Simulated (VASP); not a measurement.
# K3Ta4SnO12 (a cell with a defect) in VASP: relaxation of the atoms with PBEsol

Aim: the relaxation of the atoms of K3Ta4SnO12 (a cell with a defect) with PBEsol.

Everything below comes from runs of VASP 6.6.1. Logs are shortened: lines on timing, memory, paths and dates and some standing lists are left out, and cuts for length are marked.

## (1) The cell of the first run

The cell holds a defect, 40 atoms: a = 7.971 Å, b = 7.971 Å, c = 7.971 Å, α = 90.00°, β = 90.00°, γ = 90.00°.

## (2) Relaxation of the atoms, PBEsol

Input file INCAR:

```
PREC = Accurate
ENCUT = 520
EDIFF = 1E-7
ISMEAR = -1
SIGMA = 0.05
LREAL = Auto
LASPH = True
NELM = 120
ALGO = Normal
ISIF = 2
LWAVE = False
LCHARG = False
GGA = PS
IBRION = 2
NSW = 100
EDIFFG = -0.03
ISYM = -1
GGA_COMPAT = False
NELMIN = 4
```

Input file KPOINTS:

```
explicit points
1
Reciprocal
  0.25000000   0.25000000   0.25000000 1
```

Input file POSCAR:

```
K3Ta4SnO12
1.0
    7.9708780000      0.0000000000      0.0000000000
    0.0000000000      7.9708780000      0.0000000000
    0.0000000000      0.0000000000      7.9708780000
Sn K Ta O
2 6 8 24
Direct
    0.9962140000      0.9976720000      0.9998710000
    0.5020600000      0.5014280000      0.4936980000
    0.0007240000      0.0016940000      0.4964230000
    0.0045910000      0.4976310000      0.0015880000
    0.9983380000      0.4992210000      0.4940360000
    0.4981440000      0.0024700000      0.9975500000
    0.5029600000      0.9968720000      0.5034470000
    0.5044750000      0.4982990000      0.9982080000
    0.2479320000      0.2509090000      0.2502640000
    0.2523430000      0.2459600000      0.7476330000
    0.2551820000      0.7523530000      0.2517310000
    0.2515560000      0.7530960000      0.7516520000
    0.7484230000      0.2495590000      0.2527800000
    0.7506180000      0.2495500000      0.7550010000
    0.7523730000      0.7486310000      0.2475440000
    0.7490220000      0.7487000000      0.7468520000
    0.2501580000      0.2513400000      0.9997430000
    0.2536860000      0.2495650000      0.5005540000
    0.2531530000      0.7471350000      0.0015430000
    0.2512390000      0.7479820000      0.4957470000
    0.7506180000      0.2517400000      0.0008410000
    0.7469910000      0.2481390000      0.4979920000
    0.7479780000      0.7503550000      0.9999070000
    0.7550440000      0.7494530000      0.5020570000
    0.9983590000      0.2516780000      0.2473000000
    0.9992540000      0.2532770000      0.7526040000
    0.9964070000      0.7511510000      0.2528310000
    0.9997180000      0.7474100000      0.7475040000
    0.5033070000      0.2515410000      0.2502400000
    0.5006480000      0.2516430000      0.7517390000
    0.4985560000      0.7504810000      0.2536180000
    0.4972240000      0.7480470000      0.7507850000
    0.2511850000      0.9973470000      0.2460620000
    0.2499030000      0.0017890000      0.7474750000
    0.2560990000      0.4999670000      0.2528900000
    0.2554910000      0.5034540000      0.7499040000
    0.7483770000      0.9982180000      0.2507030000
    0.7487290000      0.9989000000      0.7466370000
    0.7488160000      0.5015960000      0.2487380000
    0.7533360000      0.5016970000      0.7532470000
```

Potentials or basis: VASP PAW PBE potentials, release 64 (Sn_d, K_sv, Ta_pv, O).

The run is started by

```
> cat potpaw_PBE.64/Sn_d/POTCAR potpaw_PBE.64/K_sv/POTCAR potpaw_PBE.64/Ta_pv/POTCAR potpaw_PBE.64/O/POTCAR > POTCAR
> mpirun -np 1 vasp_std > vasp.out
```

OUTCAR:

```text
PREC = Accurate
   ENCUT = 520
   EDIFF = 1E-7
   ISMEAR = -1
   LREAL = Auto
   LASPH = True
   NELM = 120
   ISIF = 2
   GGA = PS
   IBRION = 2
   NSW = 100
   EDIFFG = -0.03
   ISYM = -1
   NELMIN = 4

 ion  position               nearest neighbor table
   1  0.996  0.998  1.000-  23 2.79  37 2.81  27 2.82  21 2.82  38 2.82  33 2.83  25 2.83  28 2.83
                            26 2.83  34 2.85  19 2.86  17 2.86  15 3.41  14 3.42  12 3.44  16 3.45
   2  0.502  0.501  0.494-  35 2.74  31 2.76  39 2.77  29 2.78  20 2.80  22 2.81  18 2.82  24 2.82
                            36 2.83  32 2.84  30 2.86  13 3.40  11 3.40  15 3.42  16 3.44   9 3.44
   3  0.001  0.002  0.496-  27 2.79  24 2.81  37 2.81  25 2.81  34 2.82  22 2.82  33 2.82  18 2.82
                            38 2.83  20 2.84  28 2.85  26 2.86   9 3.42  13 3.42  10 3.44  11 3.44
   4  0.005  0.498  0.002-  25 2.77  17 2.77  26 2.78  19 2.81  40 2.82  21 2.82  36 2.83  35 2.83
                            39 2.84  28 2.84  27 2.85  23 2.87   9 3.40  14 3.45  15 3.45  12 3.46
   5  0.998  0.499  0.494-  27 2.78  24 2.78  25 2.79  39 2.79  35 2.81  20 2.83  28 2.83  22 2.83
                            40 2.84  26 2.84  18 2.85  13 3.41   9 3.41  15 3.41  16 3.46  11 3.46
   6  0.498  0.002  0.998-  30 2.79  33 2.79  17 2.80  34 2.81  19 2.82  32 2.83  38 2.83  21 2.83
                            29 2.83  23 2.83  37 2.84  31 2.86  10 3.40  12 3.41  14 3.42  11 3.44
   7  0.503  0.997  0.503-  38 2.76  22 2.79  32 2.80  31 2.80  34 2.80  37 2.81  24 2.82  20 2.82
                            18 2.83  30 2.84  29 2.86  33 2.87  16 3.39  12 3.42  10 3.42  11 3.42
   8  0.504  0.498  0.998-  21 2.78  30 2.78  40 2.78  39 2.79  23 2.79  32 2.80  36 2.80  29 2.81
                            19 2.82  17 2.83  35 2.84  31 2.86  14 3.40  16 3.43  13 3.44  15 3.44
   9  0.248  0.251  0.250-  35 1.99  25 1.99  18 2.00  17 2.00  33 2.02  29 2.04   4 3.40   5 3.41
[... 19 lines left out ...]
  21  0.751  0.252  0.001-  14 1.96  13 2.01   8 2.78   1 2.82   4 2.82   6 2.83
  22  0.747  0.248  0.498-  13 1.95  14 2.05   7 2.79   2 2.81   3 2.82   5 2.83
[... 11 lines left out ...]
  34  0.250  0.002  0.747-  10 1.95  12 1.98   7 2.80   6 2.81   3 2.82   1 2.85
  35  0.256  0.500  0.253-   9 1.99  11 2.01   2 2.74   5 2.81   4 2.83   8 2.84
  36  0.255  0.503  0.750-  12 1.99  10 2.05   8 2.80   4 2.83   2 2.83
  37  0.748  0.998  0.251-  15 1.99  13 2.00   3 2.81   7 2.81   1 2.81   6 2.84
  38  0.749  0.999  0.747-  16 1.99  14 2.00   7 2.76   1 2.82   6 2.83   3 2.83
  39  0.749  0.502  0.249-  15 1.97  13 2.01   2 2.77   5 2.79   8 2.79   4 2.84
  40  0.753  0.502  0.753-  16 1.97  14 2.01   8 2.78   4 2.82   5 2.84

IMPORTANT INFORMATION: All symmetrisations will be switched off!
NOSYMM: (Re-)initialisation of all symmetry stuff for point group C_1.

----------------------------------------------------------------------------------------

                                     Primitive cell

  volume of cell :     506.4289

  direct lattice vectors                    reciprocal lattice vectors
     7.970878000  0.000000000  0.000000000     0.125456694  0.000000000  0.000000000
     0.000000000  7.970878000  0.000000000     0.000000000  0.125456694  0.000000000
     0.000000000  0.000000000  7.970878000     0.000000000  0.000000000  0.125456694

  length of vectors
     7.970878000  7.970878000  7.970878000     0.125456694  0.125456694  0.125456694

  position of ions in fractional coordinates (direct lattice)
     0.996214000  0.997672000  0.999871000
     0.502060000  0.501428000  0.493698000
     0.000724000  0.001694000  0.496423000
     0.004591000  0.497631000  0.001588000
     0.998338000  0.499221000  0.494036000
     0.498144000  0.002470000  0.997550000
[... 32 lines left out ...]
     0.748816000  0.501596000  0.248738000
     0.753336000  0.501697000  0.753247000

  ion indices of the primitive-cell ions
   primitive index   ion index
                 1           1
                 2           2
                 3           3
                 4           4
                 5           5
                 6           6
[... 32 lines left out ...]
                39          39
                40          40

----------------------------------------------------------------------------------------

 KPOINTS: explicit points

Read explicit list of k-points.

 Found      1 k-points:

 Following reciprocal coordinates:
            Coordinates               Weight
  0.250000  0.250000  0.250000      1.000000
   k-points           NKPTS =      1   k-points in BZ     NKDIM =      1   number of bands    NBANDS=    188
   number of dos      NEDOS =    301   number of ions     NIONS =     40
   total plane-waves  NPLWV = 216000
   dimension x,y,z NGX =    60 NGY =   60 NGZ =   60
   dimension x,y,z NGXF=   120 NGYF=  120 NGZF=  120
   ions per type =               2   6   8  24
   NGX,Y,Z   is equivalent  to a cutoff of  12.51, 12.51, 12.51 a.u.
   NGXF,Y,Z  is equivalent  to a cutoff of  25.03, 25.03, 25.03 a.u.
 SYSTEM =  unknown system
   PREC   = accura    normal or accurate (medium, high low for compatibility)
   ISTART =      0    job   : 0-new  1-cont  2-samecut
   ICHARG =      2    charge: 1-file 2-atom 10-const
   ISPIN  =      1    spin polarized calculation?
   LNONCOLLINEAR =      F non collinear calculations
   LSORBIT =      F    spin-orbit coupling
   LASPH  =      T    aspherical Exc in radial PAW
   ENCUT  =  520.0 eV  38.22 Ry    6.18 a.u.  14.82 14.82 14.82*2*pi/ulx,y,z
   NELM   =    120;   NELMIN=  4; NELMDL= -5     # of ELM steps
   EDIFF  = 0.1E-06   stopping-criterion for ELM
   LREAL  =      T    real-space projection
   EDIFFG = -.3E-01   stopping-criterion for IOM
   NSW    =    100    number of steps for IOM
   IBRION =      2    ionic relax: 0-MD 1-quasi-New 2-CG
   NFREE  =      1    steps in history (QN), initial steepest desc. (CG)
   ISIF   =      2    stress and relaxation
   ISYM   =     -1    0-nonsym 1-usesym 2-fastsym
   POTIM  = 0.5000    time-step for ionic-motion
   TEBEG  =    0.0;   TEEND  =   0.0 temperature during run
   PSTRESS=    0.0 pullay stress
   NELECT =     314.0000    total number of electrons
   NUPDOWN=      -1.0000    fix difference up-down
   EMIN   =  10.00;   EMAX   =-10.00  energy-range for DOS
   EFERMI =   0.00;   METHOD = LEGACY
   ISMEAR =    -1;   SIGMA  =   0.05  broadening in eV -4-tet -1-fermi 0-gaus
   EFERMI_NEDOS =   21; number of points for ismear=-14 and -15
   IALGO  =     38    algorithm
   IMIX   =      4    mixing-type and parameters
     AMIX     =   0.40;   BMIX     =  1.00
     AMIX_MAG =   1.60;   BMIX_MAG =  1.00
  volume/ion in A,a.u.               =      12.66        85.44
  Fermi-wavevector in a.u.,A,eV,Ry     =   1.395978  2.638016 26.514413  1.948754
  Thomas-Fermi vector in A             =   2.519377
   LORBIT       =      0    0 simple, 1 ext, 2 COOP (PROOUT), +10 PAW based schemes
   GGA     = PS    functional components
   LHFCALC =     F    Hartree Fock is set to
   AEXX    =    0.0000 exact exchange contribution
   IVDW    =     0    specifies the selected vdW correction
   LEPSILON=     F    determine dielectric tensor
   LRPA    =     F    only Hartree local field effects (RPA)
 conjugate gradient relaxation of ions
 non-spin polarized calculation
  energy-cutoff  :      520.00
  volume of cell :      506.43
 maximum number of plane-waves:     13601
 NGX is ok and might be reduce to    60

--------------------------------------- Ionic step        1  -------------------------------------------

 number of electron     313.9999973 magnetization

 Free energy of the ion-electron system (eV)
  ---------------------------------------------------
  ext. energy  EPLUGINS =         0.00000000
  ---------------------------------------------------
  free energy    TOTEN  =      -342.38567199 eV

  energy without entropy =     -342.15984519  energy(sigma->0) =     -342.27275859

------------------------ aborting loop because EDIFF is reached ----------------------------------------

  FORCE on cell =-STRESS in cart. coord.  units (eV):
  Direction    XX          YY          ZZ          XY          YZ          ZX
  --------------------------------------------------------------------------------------
  -------------------------------------------------------------------------------------
  Total        8.8332049      8.6344835      8.6785101     -2.0352427     -2.1337107     -1.9975121
  in kB       27.9454044     27.3167144     27.4560004     -6.4388499     -6.7503707     -6.3194825
  external PRESSURE =      27.5727064 kB  Pullay stress =       0.0000000 kB
[... 203 lines left out ...]
  FREE ENERGIE OF THE ION-ELECTRON SYSTEM (eV)
  ---------------------------------------------------
  free  energy   TOTEN  =      -342.6403690250 eV

  energy  without entropy=     -342.4114893085  energy(sigma->0) =     -342.52592917

[... ionic steps 4 to 40 ...]

--------------------------------------- Ionic step       41  -------------------------------------------

 number of electron     313.9999977 magnetization

------------------------ aborting loop because EDIFF is reached ----------------------------------------
[... 143 lines left out ...]
--------------------------------------- Ionic step       43  -------------------------------------------

 number of electron     313.9999974 magnetization

 Free energy of the ion-electron system (eV)
  ---------------------------------------------------
  ext. energy  EPLUGINS =         0.00000000
  ---------------------------------------------------
  free energy    TOTEN  =      -342.90409687 eV

  energy without entropy =     -342.67457996  energy(sigma->0) =     -342.78933841

 E-fermi :   5.5767     XC(G=0): -11.3088

 val. band max:        2.6125828567   @ k =   0.2500   0.2500   0.2500
 cond. band min:       5.5785215573   @ k =   0.2500   0.2500   0.2500
 fundamental gap:      2.9659387006
 Fermi energy:         5.5766558958

 k-point     1 :       0.2500    0.2500    0.2500
  band No.  band energies     occupation
      1     -31.3118      2.00000
      2     -31.3102      2.00000
      3     -31.2979      2.00000
      4     -31.2940      2.00000
      5     -31.2906      2.00000
      6     -31.2838      2.00000
[... 161 lines left out ...]
    168       7.2689      0.00000
    169       7.3409      0.00000
 [bands above 169 left out]

------------------------ aborting loop because EDIFF is reached ----------------------------------------

  FORCE on cell =-STRESS in cart. coord.  units (eV):
  Direction    XX          YY          ZZ          XY          YZ          ZX
  --------------------------------------------------------------------------------------
  -------------------------------------------------------------------------------------
  Total        9.9894521     10.8099794      9.2658033     -1.5257300     -1.4172684     -0.7402519
  in kB       31.6033970     34.1992801     29.3140061     -4.8269164     -4.4837792     -2.3419175
  external PRESSURE =      31.7055611 kB  Pullay stress =       0.0000000 kB
[... 55 lines left out ...]
  FREE ENERGIE OF THE ION-ELECTRON SYSTEM (eV)
  ---------------------------------------------------
  free  energy   TOTEN  =      -342.9040968714 eV

  energy  without entropy=     -342.6745799563  energy(sigma->0) =     -342.78933841

 reached required accuracy - stopping structural energy minimisation
```

It took 88 min on 1 thread of Intel Xeon Platinum 8488C (Sapphire Rapids), shared host; peak memory 0.6 GiB.

Results:

```yaml
Free_energy: -342.9041 eV
Energy_gained_by_relaxing: 13.0 meV/atom
Ionic_steps: 43
Pressure_after_relaxing: 3.2 GPa
Largest_force_after_relaxing: 0.030 eV/Å
```

Forces in eV/Å, atoms in the order of the input:
```
Sn   0.027  0.007 -0.012
Sn   0.023 -0.015 -0.008
K    0.002 -0.005  0.011
K   -0.009  0.006 -0.004
K    0.001  0.005  0.008
K    0.010 -0.008  0.003
K   -0.010  0.002 -0.005
K   -0.005  0.003 -0.002
Ta   0.014 -0.008  0.002
Ta   0.013  0.000  0.001
Ta   0.016 -0.001  0.006
Ta   0.016 -0.002 -0.020
Ta  -0.008  0.008  0.005
Ta  -0.015 -0.007 -0.014
Ta  -0.010 -0.004  0.009
Ta   0.000  0.010 -0.001
O   -0.004  0.000 -0.003
O   -0.023  0.002 -0.001
O   -0.001  0.008 -0.005
O   -0.002  0.011 -0.009
O   -0.008 -0.004 -0.004
O   -0.001  0.024  0.000
O   -0.001  0.004 -0.007
O   -0.001 -0.012  0.009
O   -0.003 -0.006  0.004
O    0.004 -0.007  0.005
O   -0.007  0.007 -0.020
O    0.009  0.005  0.018
O   -0.004  0.009  0.002
O   -0.005  0.015 -0.002
O   -0.007 -0.004  0.008
O    0.003 -0.006 -0.014
O   -0.003 -0.001 -0.006
O   -0.010 -0.011  0.013
O   -0.005  0.008 -0.002
O    0.002 -0.007 -0.007
O    0.004 -0.016  0.005
O    0.007 -0.014  0.010
O   -0.012  0.002  0.014
O    0.003  0.003  0.005
```

Stress tensor (GPa, compression positive):
```
 3.16 -0.48 -0.23
-0.48  3.42 -0.45
-0.23 -0.45  2.93
```

Step by step:
```tsv
step	energy change (eV)	largest force (eV/Å)	pressure (GPa)
1	0.0000	1.7125	2.76
3	-0.2547	0.8097	2.53
5	-0.3392	0.3268	2.52
7	-0.3644	0.1787	2.52
9	-0.3724	0.0950	2.52
11	-0.3765	0.1103	2.51
13	-0.3809	0.1214	2.51
15	-0.3836	0.1195	2.52
17	-0.3905	0.1504	2.54
19	-0.4177	0.3816	2.76
21	-0.4200	0.4437	2.82
23	-0.4212	0.4840	2.86
25	-0.4269	0.4872	2.94
27	-0.4334	0.4483	3.07
29	-0.4619	0.2181	3.09
31	-0.4681	0.3516	3.13
33	-0.4876	0.1682	3.17
35	-0.4966	0.1720	3.20
37	-0.5135	0.0726	3.21
39	-0.5160	0.0563	3.20
41	-0.5176	0.0366	3.18
43	-0.5184	0.0298	3.17
```

Final structure:
```cif
data_structure
_symmetry_space_group_name_H-M 'P 1'
_symmetry_Int_Tables_number 1
_cell_length_a 7.9709
_cell_length_b 7.9709
_cell_length_c 7.9709
_cell_angle_alpha 90.000
_cell_angle_beta 90.000
_cell_angle_gamma 90.000
_cell_volume 506.43
loop_
_atom_site_label
_atom_site_type_symbol
_atom_site_fract_x
_atom_site_fract_y
_atom_site_fract_z
_atom_site_occupancy
Sn1 Sn 0.97166 0.99308 0.96364 1
Sn2 Sn 0.47279 0.49583 0.46294 1
K1 K 0.00127 0.00045 0.49795 1
K2 K 0.00136 0.49974 0.00021 1
K3 K 0.99987 0.50013 0.50002 1
K4 K 0.49943 0.00052 0.00010 1
K5 K 0.50142 0.00031 0.50039 1
K6 K 0.50148 0.50011 0.99822 1
Ta1 Ta 0.24717 0.24542 0.24638 1
Ta2 Ta 0.25180 0.25067 0.75087 1
Ta3 Ta 0.24761 0.75480 0.24699 1
Ta4 Ta 0.25244 0.74967 0.75015 1
Ta5 Ta 0.75293 0.24967 0.24969 1
Ta6 Ta 0.74783 0.25461 0.74674 1
Ta7 Ta 0.75201 0.75071 0.25079 1
Ta8 Ta 0.74657 0.74518 0.74604 1
O1 O 0.25352 0.25176 0.00207 1
O2 O 0.25636 0.25525 0.50144 1
O3 O 0.25184 0.74858 0.00159 1
O4 O 0.25521 0.74513 0.50118 1
O5 O 0.75499 0.24635 0.00089 1
O6 O 0.75301 0.24752 0.50128 1
O7 O 0.75637 0.75481 0.00119 1
O8 O 0.75250 0.75252 0.50172 1
O9 O 0.00276 0.25232 0.25218 1
O10 O 0.00152 0.24436 0.75587 1
O11 O 0.00195 0.74840 0.25257 1
O12 O 0.00152 0.75710 0.75648 1
O13 O 0.50218 0.25703 0.25712 1
O14 O 0.50202 0.24812 0.75193 1
O15 O 0.50153 0.74385 0.25569 1
O16 O 0.50220 0.75225 0.75298 1
O17 O 0.25491 0.00058 0.25395 1
O18 O 0.24923 0.99991 0.75236 1
O19 O 0.26093 0.50041 0.26017 1
O20 O 0.25109 0.49997 0.75049 1
O21 O 0.75147 0.99998 0.24900 1
O22 O 0.76044 0.00040 0.76037 1
O23 O 0.74965 0.49991 0.25274 1
O24 O 0.75438 0.50054 0.75259 1
```

Levels at points of the mesh, in eV from the Fermi level:
| k point | band 153 | band 154 | band 155 | band 156 | band 157 | band 158 | band 159 | band 160 |
| --- | --- | --- | --- | --- | --- | --- | --- | --- |
| (0.25, 0.25, 0.25) | -3.40 | -3.38 | -3.37 | -2.96 | 0.00 | 0.08 | 0.10 | 0.11 |

Caveat: the PAW data sets were made with another functional, which shifts forces and pressure a little; spin-orbit coupling is left out, which moves the levels of the heavy elements.
